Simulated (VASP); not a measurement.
SiC: relaxation of the atoms with PBE

SiC:

```
CELL_PARAMETERS angstrom
3.11648 0.00000 0.00000
-1.55824 2.69895 0.00000
0.00000 0.00000 5.11443
ATOMIC_POSITIONS crystal
Si 0.33333 0.66667 0.00450
Si 0.66667 0.33333 0.50450
C 0.33333 0.66667 0.38050
C 0.66667 0.33333 0.88050
```

- Program: VASP 6.6.1
- Task: relaxation of the atoms
- Functional: PBE
- Potentials or basis: VASP PAW PBE potentials, release 64 (Si, C)
- Cutoff: 520 eV
- k mesh: 16 × 16 × 9
- Occupations: fermi-dirac, width 0.02 eV
- Spin: no spin polarisation
- Dipole correction: no
- Further INCAR settings: ALGO = Normal; EDIFF = 1e-06; IBRION = 2; EDIFFG = -0.02; NSW = 80

| Property | Result |
| --- | --- |
| Pressure after relaxing | -4.9 GPa |
| Largest force after relaxing | 0.010 eV/Å |
| Band gap on the k mesh | 2.41 eV (least direct gap 3.90 eV) |

Forces on the atoms (eV/Å):
```
Si   0.000  0.000  0.010
Si   0.000  0.000  0.010
C    0.000  0.000 -0.010
C    0.000  0.000 -0.010
```

Final structure:
```
Si C
1.0
     3.11648    0.00000    0.00000
    -1.55824    2.69895    0.00000
     0.00000    0.00000    5.11443
Si C
2 2
Direct
  0.33333 0.66667 0.00450
  0.66667 0.33333 0.50450
  0.33333 0.66667 0.38050
  0.66667 0.33333 0.88050
```

Levels at points of the mesh, in eV from the valence-band top:
```tsv
k point	band 6	band 7	band 8	band 9	band 10	band 11
(0.00, 0.00, 0.00)	-0.10	0.00	0.00	4.48	5.79	6.44
(0.50, 0.00, 0.00)	-3.24	-3.17	-1.18	2.71	4.19	6.58
```

It took 20 s on 1 thread of Intel(R) Xeon(R) 6975P-C (Granite Rapids), on a shared host, peak memory 0.2 GiB.

Caveat: the relaxation stopped at its first step, so nothing moved. A k mesh can miss the band edges.
